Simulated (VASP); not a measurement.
Here is a VASP 6.6.1 calculation.

Contents of INCAR:

```
PREC     = Accurate       # precision mode
ENCUT    = 520            # plane-wave cutoff, eV
EDIFF    = 1E-7           # SCF threshold, eV
ISMEAR   = 0              # smearing method
SIGMA    = 0.05           # smearing width, eV
LREAL    = False          # projectors in reciprocal space
LASPH    = True           # aspherical terms in the spheres
NELM     = 100            # most SCF steps
ALGO     = Normal         # electronic algorithm
ISIF     = 2              # what is computed and relaxed
LWAVE    = False          # write WAVECAR
LCHARG   = False          # write CHGCAR
GGA      = PE             # functional
NBANDS   = 28             # bands
```

Contents of KPOINTS:

```
Automatic mesh
0
Gamma
  8 8 8
```

The input POSCAR:

```
BaZrO3
1.0
    4.2283851526      0.0000000000      0.0000000000
    0.0000000000      4.2283851526      0.0211419258
    0.0000000000      0.0211419258      4.2283851526
Ba Zr O
1 1 3
Direct
    0.0000000000      0.0000000000      0.0000000000
    0.5000000000      0.5000000000      0.5000000000
    0.0000000000      0.5000000000      0.5000000000
    0.5000000000      0.5000000000      0.0000000000
    0.5000000000      0.0000000000      0.5000000000
```

Potentials or basis: VASP PAW PBE potentials, release 64 (Ba_sv, Zr_sv, O).

Run with:

```bash
$ cat potpaw_PBE.64/Ba_sv/POTCAR potpaw_PBE.64/Zr_sv/POTCAR potpaw_PBE.64/O/POTCAR > POTCAR
$ mpirun -np 1 vasp_std > vasp.out
```

(1) What does it give for the band gap on the k mesh?

(2) Predict the pressure.

Answers

(1) 3.09 eV (least direct gap 3.33 eV).

(2) 0.8 GPa.

Caveat: spin-orbit coupling is left out, which moves the levels of the heavy elements.

Timing: the PBE single point behind this (5 atoms in its input) needed 1.8 min of wall time on one MPI rank of AMD EPYC 9R45 (Zen 5). The host was shared with other jobs, which can slow a run.
